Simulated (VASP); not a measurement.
A run of VASP 6.6.1:

File INCAR:

```
ALGO = Normal
EDIFF = 1E-6
ENCUT = 520
GGA = PE
GGA_COMPAT = F
ISIF = 2
ISMEAR = -1
LASPH = T
LCHARG = F
LMAXMIX = 6
LREAL = F
LWAVE = F
NBANDS = 78
NELM = 200
PREC = Accurate
SIGMA = 0.1
```

Contents of KPOINTS:

```
k-points
0
Gamma
  3 3 1
```

File POSCAR:

```
K6La3InSn2N
1.0
   -5.0562300000     -0.0011730000      0.0003900000
    0.0011730000      5.0545160000     -0.0000160000
    0.0012290000      0.0000490000    -15.9542660000
Sn K La N In
2 6 3 1 1
Direct
    0.0926914371      0.0287957286      0.7603318566
    0.1316544662      0.0266394609      0.4459021756
    0.5797557730      0.5182452582      0.7572256106
    0.6298530358      0.4927516257      0.4457423337
    0.6094027463      0.0105468960      0.9260181257
    0.6139836128      0.9967337666      0.6006458402
    0.1219133979      0.5212340886      0.9176342056
    0.1078379916      0.5271258209      0.6040436221
    0.1278447006      0.2386629715      0.1051741923
    0.5886103298      0.2123344185      0.2596741938
    0.6117710065      0.7380966288      0.1099503281
    0.5816895863      0.1969954887      0.1116850946
    0.1029371386      0.7647992088      0.2634163119
```

Potentials or basis: VASP PAW PBE potentials, release 64 (Sn_d, K_sv, La, N, In_d).

Run with:

```bash
$ cat potpaw_PBE.64/Sn_d/POTCAR potpaw_PBE.64/K_sv/POTCAR potpaw_PBE.64/La/POTCAR potpaw_PBE.64/N/POTCAR potpaw_PBE.64/In_d/POTCAR > POTCAR
$ mpirun -np 1 vasp_std > vasp.out
```

Hardware: 1 thread of Intel Xeon 8259CL (shared host).

Problem. How long does it take, and how much memory?

Solution. Wall time 7.8 min on 1 thread of Intel Xeon 8259CL (shared host), peak memory 0.57 GiB. Counts: scf iterations 19, k points 5.
